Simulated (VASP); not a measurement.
# Sn9O16 (a cell with a defect) in VASP: notebook, part 2 of 2

VASP 6.6.1.

## Step 4: Single point, PBE (with an interstitial atom, then relaxed in part)

File INCAR:

```
PREC = Accurate ; ENCUT = 520
EDIFF = 1E-7 ; ISMEAR = 0
SIGMA = 0.01 ; LREAL = Auto
LASPH = True ; NELM = 80
ALGO = Normal ; ISIF = 2
LWAVE = False ; LCHARG = False
GGA = PE ; NELECT = 220.0
NBANDS = 129 ; KPAR = 4
```

File KPOINTS:

```
Automatic mesh
0
Gamma
  3 3 3
```

File POSCAR:

```
Sn9O16
1.0
   -4.8271903445     -4.8271903445      0.0000000000
   -4.8271903445      4.8271903445      0.0000000000
    4.8271903445      0.0000000000     -6.4763045098
Sn O
9 16
Direct
    0.1282259270      0.6154383909      0.2452707701
    0.9026607619      0.3883351975      0.7490086835
    0.6317322544      0.1194744723      0.2526886158
    0.2777061018      0.8385342666      0.7490116378
    0.7418689816      0.7084862685      0.4729028632
    0.4978156616      0.5226733109      0.0033636200
    0.2432539840      0.2682496735      0.4946480845
    1.0178165999      0.9842365833      0.0251722427
    0.5991929729      1.0803409404      0.7488166120
    0.1075224956      0.9302848088      0.2741219206
    0.8929669116      0.6865397424      0.7489531338
    0.5824396846      0.4055613769      0.2240159634
    0.3301442059      0.2061295617      0.7491038280
    0.1636451619      0.3129663506      0.2444217743
    0.8993323083      0.0603032555      0.7489841857
    0.6680950816      0.8177727256      0.2534989609
    0.4026160724      0.5714648345      0.7489950883
    0.4578800070      0.7634651552      0.4936265224
    0.1968223704      0.5307876122      0.0052765429
    0.9403990637      0.2743808248      0.4926707929
    0.7133051633      0.0195170064      0.0044413910
    0.0249985363      0.6633816435      0.4576351061
    0.7919368245      0.4401592348     -0.0275955082
    0.5684348553      0.2166747355      0.5257752246
    0.3162502098     -0.0450894332      0.0403478640
```

Command:

```bash
cat potpaw_PBE.64/Sn_d/POTCAR potpaw_PBE.64/O/POTCAR > POTCAR
mpirun -np 4 vasp_std > vasp.out
```

Run time: 11 min. Hardware: 4 MPI ranks of Intel Xeon Platinum 8259CL at 2.50GHz (Skylake/Cascade Lake), shared host; peak memory 0.63 GiB.

It converged, with:

```
Free energy   : -164.9284 eV
Largest force : 0.070 eV/Å
```

Forces on the atoms (eV/Å):
```
Sn  -0.005  0.003  0.004
Sn   0.016 -0.027 -0.005
Sn  -0.008 -0.002  0.009
Sn  -0.061  0.014 -0.003
Sn  -0.014 -0.004 -0.017
Sn   0.009  0.006 -0.023
Sn   0.006  0.002  0.022
Sn  -0.007  0.010  0.013
Sn   0.021  0.008  0.000
O    0.021 -0.010 -0.030
O   -0.015  0.019 -0.004
O    0.030 -0.023  0.032
O    0.067  0.019  0.004
O   -0.023  0.012  0.015
O   -0.032 -0.047  0.002
O   -0.029  0.012 -0.021
O   -0.027  0.004  0.002
O    0.022  0.028 -0.009
O   -0.015 -0.012 -0.006
O   -0.015 -0.012  0.006
O    0.037  0.020  0.004
O    0.008 -0.012  0.004
O    0.009  0.004 -0.008
O    0.003  0.003  0.014
O    0.004 -0.013 -0.005
```

Levels at points of the mesh, in eV from the Fermi level:
```csv
k point,band 108,band 109,band 110,band 111,band 112,band 113
"(0.00, 0.00, 0.00)",-2.86,-2.84,-1.97,0.53,1.80,2.06
```

Caveat: the cell carries a net charge on a neutralising background, which shifts energy and pressure; the cell differs from its parent crystal (with an interstitial atom, then relaxed in part); the cell is charged against a uniform background, so pressure and absolute levels hang on convention; spin-orbit coupling is left out, which moves the levels of the heavy elements.

## Step 5: Single point, PBE+D3(BJ)

File INCAR:

```
ALGO = Normal ; EDIFF = 1E-7
ENCUT = 520 ; GGA = PE
ISIF = 2 ; ISMEAR = 0
ISYM = 0 ; IVDW = 12
KPAR = 4 ; LASPH = T
LCHARG = F ; LREAL = Auto
LWAVE = F ; NBANDS = 129
NELECT = 220.0 ; NELM = 60
PREC = Accurate ; SIGMA = 0.01
```

File KPOINTS:

```
k-points
0
Gamma
  3 3 3
```

POSCAR is that of step 4.

Potentials or basis: VASP PAW PBE potentials, release 64 (Sn_d, O).

Command:

```bash
cat potpaw_PBE.64/Sn_d/POTCAR potpaw_PBE.64/O/POTCAR > POTCAR
mpirun -np 4 vasp_std > vasp.out
```

OUTCAR:

```text
EDIFF = 1E-7
   ENCUT = 520
   GGA = PE
   ISIF = 2
   ISMEAR = 0
   ISYM = 0
   IVDW = 12
   LASPH = T
   LREAL = Auto
   NELECT = 220.0
   NELM = 60
   PREC = Accurate
 IVDW          = 12

 ion  position               nearest neighbor table
   1  0.128  0.615  0.245-  22 2.02  19 2.03  10 2.07  14 2.08  18 2.14  23 2.25   2 3.22   4 3.34
                             8 3.57   7 3.60   6 3.70   5 3.72   5 3.72
   2  0.903  0.388  0.749-  20 2.01  19 2.01  11 2.04  23 2.14  24 2.14  15 2.24   9 2.95   1 3.22
                             3 3.22   7 3.59   6 3.59   8 3.60   5 3.61
   3  0.632  0.119  0.253-  25 2.02  20 2.03  12 2.07  16 2.08  21 2.14  24 2.25   2 3.22   4 3.34
                             5 3.57   6 3.61   7 3.70   8 3.72   8 3.72
   4  0.278  0.839  0.749-  17 2.01  25 2.03  22 2.03  13 2.53  18 2.70  21 2.70   9 2.75  11 2.82
                             5 3.25   8 3.25   3 3.34   1 3.34   6 3.50   7 3.50
   5  0.742  0.708  0.473-  22 2.00  12 2.03  18 2.04  16 2.08  11 2.10  15 2.31   6 3.06   9 3.07
                             4 3.25   3 3.57   8 3.58   2 3.61   1 3.72   1 3.72
   6  0.498  0.523  0.003-  16 2.02  17 2.05  19 2.06  13 2.11  12 2.12  23 2.17   5 3.06   9 3.13
                             7 3.29   4 3.50   2 3.59   3 3.61   1 3.70
   7  0.243  0.268  0.495-  14 2.02  17 2.05  20 2.06  13 2.11  10 2.12  24 2.17   8 3.06   9 3.13
                             6 3.29   4 3.50   2 3.59   1 3.60   3 3.70
   8  0.018  0.984  0.025-  25 2.00  10 2.03  21 2.04  14 2.08  11 2.10  15 2.31   7 3.06   9 3.07
                             4 3.25   1 3.57   5 3.58   2 3.60   3 3.72   3 3.72
   9  0.599  0.080  0.749-  13 2.03  15 2.05  21 2.10  18 2.10  24 2.29  23 2.30   4 2.75   2 2.95
                             5 3.07   8 3.07   7 3.13   6 3.13
  10  0.108  0.930  0.274-   8 2.03   1 2.07   7 2.12
  11  0.893  0.687  0.749-   2 2.04   8 2.10   5 2.10   4 2.82
  12  0.582  0.406  0.224-   5 2.03   3 2.07   6 2.12
  13  0.330  0.206  0.749-   9 2.03   6 2.11   7 2.11   4 2.53
  14  0.164  0.313  0.244-   7 2.02   1 2.08   8 2.08
  15  0.899  0.060  0.749-   9 2.05   2 2.24   5 2.31   8 2.31
  16  0.668  0.818  0.253-   6 2.02   3 2.08   5 2.08
  17  0.403  0.571  0.749-   4 2.01   6 2.05   7 2.05
  18  0.458  0.763  0.494-   5 2.04   9 2.10   1 2.14   4 2.70
  19  0.197  0.531  0.005-   2 2.01   1 2.03   6 2.06
  20  0.940  0.274  0.493-   2 2.01   3 2.03   7 2.06
  21  0.713  0.020  0.004-   8 2.04   9 2.10   3 2.14   4 2.70
  22  0.025  0.663  0.458-   5 2.00   1 2.02   4 2.03
  23  0.792  0.440  0.972-   2 2.14   6 2.17   1 2.25   9 2.30
  24  0.568  0.217  0.526-   2 2.14   7 2.17   3 2.25   9 2.29
  25  0.316  0.955  0.040-   8 2.00   3 2.02   4 2.03

IMPORTANT INFORMATION: All symmetrisations will be switched off!
NOSYMM: (Re-)initialisation of all symmetry stuff for point group C_1.

----------------------------------------------------------------------------------------

                                     Primitive cell

  volume of cell :     301.8187

  direct lattice vectors                    reciprocal lattice vectors
    -4.827190344 -4.827190344  0.000000000    -0.103579922 -0.103579922 -0.077204523
    -4.827190344  4.827190344  0.000000000    -0.103579922  0.103579922 -0.077204523
     4.827190344  0.000000000 -6.476304510     0.000000000  0.000000000 -0.154409046

  length of vectors
     6.826678053  6.826678053  8.077393560     0.165584235  0.165584235  0.154409046

  position of ions in fractional coordinates (direct lattice)
     0.128225927  0.615438391  0.245270770
     0.902660762  0.388335197  0.749008684
     0.631732254  0.119474472  0.252688616
[... 94 lines left out ...]
   number of dos      NEDOS =    301   number of ions     NIONS =     25
   total plane-waves  NPLWV = 174960
   dimension x,y,z NGX =    54 NGY =   54 NGZ =   60
   dimension x,y,z NGXF=   108 NGYF=  108 NGZF=  120
   ions per type =               9  16
   NGX,Y,Z   is equivalent  to a cutoff of  13.15, 13.15, 12.35 a.u.
   NGXF,Y,Z  is equivalent  to a cutoff of  26.30, 26.30, 24.70 a.u.
 SYSTEM =  unknown system
   PREC   = accura    normal or accurate (medium, high low for compatibility)
   ISTART =      0    job   : 0-new  1-cont  2-samecut
   ICHARG =      2    charge: 1-file 2-atom 10-const
   ISPIN  =      1    spin polarized calculation?
   LNONCOLLINEAR =      F non collinear calculations
   LSORBIT =      F    spin-orbit coupling
   LASPH  =      T    aspherical Exc in radial PAW
   ENCUT  =  520.0 eV  38.22 Ry    6.18 a.u.  12.69 12.69 15.02*2*pi/ulx,y,z
   NELM   =     60;   NELMIN=  2; NELMDL= -5     # of ELM steps
   EDIFF  = 0.1E-06   stopping-criterion for ELM
   LREAL  =      T    real-space projection
   EDIFFG = 0.1E-05   stopping-criterion for IOM
   NSW    =      0    number of steps for IOM
   IBRION =     -1    ionic relax: 0-MD 1-quasi-New 2-CG
   NFREE  =      0    steps in history (QN), initial steepest desc. (CG)
   ISIF   =      2    stress and relaxation
   ISYM   =      0    0-nonsym 1-usesym 2-fastsym
   POTIM  = 0.5000    time-step for ionic-motion
   TEBEG  =    0.0;   TEEND  =   0.0 temperature during run
   PSTRESS=    0.0 pullay stress
   NELECT =     220.0000    total number of electrons
   NUPDOWN=      -1.0000    fix difference up-down
   EMIN   =  10.00;   EMAX   =-10.00  energy-range for DOS
   EFERMI =   0.00;   METHOD = LEGACY
   ISMEAR =     0;   SIGMA  =   0.01  broadening in eV -4-tet -1-fermi 0-gaus
   EFERMI_NEDOS =   21; number of points for ismear=-14 and -15
   IALGO  =     38    algorithm
   IMIX   =      4    mixing-type and parameters
     AMIX     =   0.40;   BMIX     =  1.00
     AMIX_MAG =   1.60;   BMIX_MAG =  1.00
  volume/ion in A,a.u.               =      12.07        81.47
  Fermi-wavevector in a.u.,A,eV,Ry     =   1.473331  2.784192 29.534228  2.170705
  Thomas-Fermi vector in A             =   2.588237
   LORBIT       =      0    0 simple, 1 ext, 2 COOP (PROOUT), +10 PAW based schemes
   GGA     = PE    functional components
   LHFCALC =     F    Hartree Fock is set to
   AEXX    =    0.0000 exact exchange contribution
   IVDW    =    12    specifies the selected vdW correction
   LEPSILON=     F    determine dielectric tensor
   LRPA    =     F    only Hartree local field effects (RPA)
 non-spin polarized calculation
 Gauss-broadening in eV      SIGMA  =   0.01
  energy-cutoff  :      520.00
  volume of cell :      301.82
 maximum number of plane-waves:      8153
 NGX is ok and might be reduce to    54

 number of electron     220.0000019 magnetization

 Free energy of the ion-electron system (eV)
  ---------------------------------------------------
  ext. energy  EPLUGINS =         0.00000000
  ---------------------------------------------------
  free energy    TOTEN  =      -164.92838653 eV

  energy without entropy =     -164.92838653  energy(sigma->0) =     -164.92838653

 E-fermi :   8.8961     XC(G=0): -11.2984

 val. band max:        8.7729986029   @ k =  -0.3333  -0.3333  -0.3333
 cond. band min:       9.3664037711   @ k =  -0.3333   0.0000   0.3333
 fundamental gap:      0.5934051682
 Fermi energy:         8.8960588294

 k-point     1 :       0.0000    0.0000    0.0000
  band No.  band energies     occupation
      1     -14.5448      2.00000
      2     -14.2795      2.00000
      3     -14.2521      2.00000
      4     -14.1959      2.00000
      5     -14.0993      2.00000
      6     -14.0005      2.00000
[... 1739 lines left out ...]
    121      13.9279      0.00000
    122      13.9443      0.00000
 [bands above 122 left out]

------------------------ aborting loop because EDIFF is reached ----------------------------------------

 Edisp (eV)   -5.94690

 E8    (eV) :    -2.4241

  FORCE on cell =-STRESS in cart. coord.  units (eV):
  Direction    XX          YY          ZZ          XY          YZ          ZX
  --------------------------------------------------------------------------------------
  -------------------------------------------------------------------------------------
  Total      -8.47430     1.23988    -3.94262     1.64913    -0.01309     0.01455
  in kB     -44.98505     6.58178   -20.92904     8.75424    -0.06948     0.07723
  external pressure =      -19.78 kB  Pullay stress =        0.00 kB

 VOLUME and BASIS-vectors are now :
 -----------------------------------------------------------------------------
  energy-cutoff  :      520.00
  volume of cell :      301.82
      direct lattice vectors                 reciprocal lattice vectors
    -4.827190344 -4.827190344  0.000000000    -0.103579922 -0.103579922 -0.077204523
    -4.827190344  4.827190344  0.000000000    -0.103579922  0.103579922 -0.077204523
     4.827190344  0.000000000 -6.476304510     0.000000000  0.000000000 -0.154409046

 POSITION                                       TOTAL-FORCE (eV/Angst)
 -----------------------------------------------------------------------------------
     -2.40584      2.35187     -1.58845        -0.005235      0.002485      0.007863
     -2.61628     -2.48275     -4.85081         0.015927     -0.025315     -0.004591
     -2.40644     -2.47277     -1.63649        -0.008617     -0.002413      0.005213
     -1.77268      2.70722     -4.85083        -0.066289      0.016735     -0.002896
     -4.71835     -0.16114     -3.06266        -0.012319     -0.002774     -0.010511
     -4.90986      0.11999     -0.02178         0.007468      0.006147     -0.028643
[... 17 lines left out ...]
     -1.25186     -1.69801     -3.40508         0.004441      0.006040      0.016381
     -5.94137      3.08294     -0.26131         0.004571     -0.010371     -0.004488
 -----------------------------------------------------------------------------------
    total drift:                                0.019476      0.000706      0.000572

  FREE ENERGIE OF THE ION-ELECTRON SYSTEM (eV)
  ---------------------------------------------------
  free  energy   TOTEN  =      -170.8752818751 eV

  energy  without entropy=     -170.8752818751  energy(sigma->0) =     -170.87528188
```

Run time: 11 min. Hardware: 4 MPI ranks of Intel Xeon Platinum 8259CL at 2.50GHz (Skylake/Cascade Lake), shared host; peak memory 0.62 GiB.

Results:

- Free energy: -170.8753 eV
- Largest force: 0.076 eV/Å
- Dispersion energy per atom: -0.238 eV

Forces in eV/Å, atoms in the order of the input:
```
Sn  -0.005  0.002  0.008
Sn   0.016 -0.025 -0.005
Sn  -0.009 -0.002  0.005
Sn  -0.066  0.017 -0.003
Sn  -0.012 -0.003 -0.011
Sn   0.007  0.006 -0.029
Sn   0.005  0.003  0.027
Sn  -0.006  0.011  0.007
Sn   0.028  0.006  0.000
O    0.025 -0.014 -0.031
O   -0.006  0.018 -0.004
O    0.034 -0.027  0.033
O    0.073  0.018  0.004
O   -0.026  0.015  0.017
O   -0.039 -0.047  0.002
O   -0.032  0.015 -0.023
O   -0.034  0.004  0.002
O    0.018  0.025 -0.008
O   -0.016 -0.016 -0.004
O   -0.016 -0.016  0.004
O    0.033  0.017  0.004
O    0.009 -0.010  0.004
O    0.011  0.006 -0.011
O    0.004  0.006  0.016
O    0.005 -0.010 -0.004
```

Levels at points of the mesh, in eV from the Fermi level:
```
           k point  band 107  band 108  band 109  band 110  band 111  band 112  band 113  band 114
(0.00, 0.00, 0.00)     -2.92     -2.86     -2.84     -1.97      0.53      1.80      2.06      2.12
```

Caveat: the cell carries a net charge on a neutralising background, which shifts energy and pressure; the cell is charged against a uniform background, so pressure and absolute levels hang on convention; three body term missing; spin-orbit coupling is left out, which moves the levels of the heavy elements.
